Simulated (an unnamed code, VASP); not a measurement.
# SiO2: VASP beside the unnamed code

```
Si O
1.0
     4.23000    0.00000    0.00000
     0.00000    4.23000    0.00000
     0.00000    0.00000    2.69000
Si O
2 4
Direct
  0.00000 0.00000 0.99071
  0.50000 0.50000 0.49071
  0.30700 0.30700 0.00816
  0.69300 0.69300 0.00816
  0.80700 0.19300 0.50816
  0.19300 0.80700 0.50816
```

Alike in both runs: task single point; functional PBE; k mesh 4 × 4 × 6; no spin polarisation.

|  | VASP | unnamed code |
| --- | --- | --- |
| version | VASP 6.6.1 | unnamed-code development build |
| potentials or method | VASP PAW PBE potentials, release 64 (Si, O), cutoff 600 eV | all-electron full-potential LAPW, scalar-relativistic |
| occupations | gaussian, width 0.01 eV | fixed |

|  | VASP | unnamed code | unnamed code less VASP |
| --- | --- | --- | --- |
| gap on the k mesh at the Fermi level (eV) | 5.06 | 5.09 | +0.027 |
| pressure (GPa) | 1.2 | 1.4 | +0.23 |
| traceless stress, the component that is largest in VASP (GPa) | 0.41 | 0.00 | -0.408 |
| rms of the force components (eV/Å) | 0.431 | 0.422 | -0.0093 |

Atom by atom the forces differ by 0.013 eV/Å (rms over components). The unnamed code ran all-electron here, and VASP with PAW potentials.
